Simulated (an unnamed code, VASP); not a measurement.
**In2Au: VASP beside the unnamed code**

Contents of INCAR:

```
PREC     = Accurate       # precision mode
ENCUT    = 520            # plane-wave cutoff, eV
EDIFF    = 1E-6           # SCF threshold, eV
ISMEAR   = -1             # smearing method
SIGMA    = 0.05           # smearing width, eV
LREAL    = F              # projectors in reciprocal space
LASPH    = T              # aspherical terms in the spheres
NELM     = 100            # most SCF steps
ALGO     = Normal         # electronic algorithm
ISIF     = 2              # what is computed and relaxed
LWAVE    = F              # write WAVECAR
LCHARG   = T              # write CHGCAR
GGA      = CA             # functional
LELF     = T              # ELF
LVHAR    = T            
NBANDS   = 26             # bands
```

The input KPOINTS:

```
Automatic mesh
0
Gamma
  10 10 10
```

Contents of POSCAR:

```
In2Au
1.0
    0.0000000000      3.2510000000      3.2184900000
    3.2510000000      0.0000000000      3.2184900000
    3.2510000000      3.2510000000      0.0000000000
In Au
2 1
Direct
    0.2500000000      0.2500000000      0.2500000000
    0.7500000000      0.7500000000      0.7500000000
    0.0000000000      0.0000000000      0.0000000000
```

Input for the unnamed code:

```yaml
crystal:
  lattice:
    - [0.0, 3.251, 3.21849]
    - [3.251, 0.0, 3.21849]
    - [3.251, 3.251, 0.0]
  atoms:
    - { symbol: In, position: [0.25, 0.25, 0.25] }
    - { symbol: In, position: [0.75, 0.75, 0.75] }
    - { symbol: Au, position: [0.0, 0.0, 0.0] }
kpoints:
  mp_grid: { grid: [10, 10, 10] }
  band_path:
    path:
      - [0.0, 0.0, 0.0]
      - [0.0, 0.5, 0.5]
      - [0.25, 0.75, 0.5]
      - [0.0, 0.5, 0.0]
      - [0.0, 0.0, 0.0]
      - [0.5, 0.5, 0.0]
      - [0.3775380063, 0.6224619937, 0.0]
      - [-0.3775380063, 0.3775380063, 0.0]
      - [0.0, 0.0, 0.0]
    npoints: 5
scf:
  occupations: { method: fermi_dirac, width: 0.05 }
hamiltonian:
  xc: lda
  pseudopotentials: { kind: all_electron, lapw: { basis_error: 0.0005 } }
output:
  forces: true
  stress: true
  eigenvalues: true
```

Change from the starting cell: zz strain of -1 %.

Alike in both runs: task single point; functional LDA; k mesh 10 × 10 × 10; occupations fermi-dirac, width 0.05 eV; no spin polarisation.

|  | VASP | unnamed code |
| --- | --- | --- |
| version | VASP 6.6.1 | unnamed code |
| potentials or method | VASP PAW LDA potentials, release 64 (In_d, Au), cutoff 520 eV | all-electron LAPW, scalar-relativistic |

The unnamed code gave:

```
pressure (GPa)                                                : -0.6
traceless stress, the component that is largest in VASP (GPa) : 0.24
```

Q: Which values does VASP return?

A: Pressure (GPa): -0.5; traceless stress, the component that is largest in VASP (GPa): 0.25.

LDA's correlation is that of Perdew and Zunger in VASP and of Perdew and Wang (1992) in the unnamed code. The unnamed code ran all-electron here, and VASP with PAW potentials.

Neither program's run includes spin-orbit coupling.

Cost of the runs:

|  | VASP | unnamed code |
| --- | --- | --- |
| wall time | not given | 129 s |
| run on | 1 core | 1 thread |
| processor | AMD EPYC 9R45 (Zen 5) | Arm Neoverse V1 |
| launch command | `mpirun -np 1 vasp_std > vasp.out` | `dft run input.yaml --threads 1 --pin off --max-ram 4096MiB --backend cpu --events-out ev --progress --plain --runs-dir out` |

Each time is that of a single run on a host shared with other jobs, which can slow it. A time includes anything else that the run computed. The unnamed code was a development build. These times show the scale of the cost.
